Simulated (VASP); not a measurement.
Write the native input for VASP 6.6.1 that does the following.

```
Task                   : single point
Functional             : RPBE
Potentials or basis    : VASP PAW PBE potentials, release 64 (N)
Cutoff                 : 520 eV
k mesh                 : 1 × 1 × 1
Occupations            : fermi-dirac, width 0.01 eV
Spin                   : no spin polarisation
Dipole correction      : no
Further INCAR settings : ALGO = Normal; EDIFF = 1e-06; NBANDS = 12
```

The structure of N2 lies in POSCAR:

```
N
1.0
   12.0000000000      0.0000000000      0.0000000000
    0.0000000000     12.3000000000      0.0000000000
    0.0000000000      0.0000000000     12.6000000000
N
2
Direct
    0.5000000000      0.5000000000      0.4561031508
    0.5000000000      0.5000000000      0.5438968492
```

These files were run (other wordings do the same):

INCAR

```
SYSTEM = N
PREC     = Accurate       ! precision mode
ENCUT    = 520            ! plane-wave cutoff, eV
EDIFF    = 1E-6           ! SCF threshold, eV
ISMEAR   = -1             ! smearing method
SIGMA    = 0.01           ! smearing width, eV
LREAL    = .False.        ! projectors in reciprocal space
LASPH    = .True.         ! aspherical terms in the spheres
NELM     = 60             ! most SCF steps
ALGO     = Normal         ! electronic algorithm
ISIF     = 2              ! what is computed and relaxed
LWAVE    = .False.        ! write WAVECAR
LCHARG   = .True.         ! write CHGCAR
GGA      = RP             ! functional
LELF     = .True.         ! ELF
LVHAR    = .True.       
NBANDS   = 12             ! bands
```

KPOINTS

```
Automatic mesh
0
Gamma
  1 1 1
  0 0 0
```

Potentials or basis: VASP PAW PBE potentials, release 64 (N).

Run with:

```console
$ cat potpaw_PBE.64/N/POTCAR > POTCAR
$ mpirun -np 1 vasp_gam > vasp.out
```

It gave:

```
Largest force                   : 1.744 eV/Å
Gap between the frontier levels : 8.18 eV
```

Caveat: the standard files for N, O and F lose accuracy on very short bonds; the PAW data sets were made with another functional, which shifts forces and pressure a little.

It took 2.8 min on 1 thread of AMD EPYC 7R13 Processor (Zen 3), with other jobs on the host, peak memory 1.2 GiB.
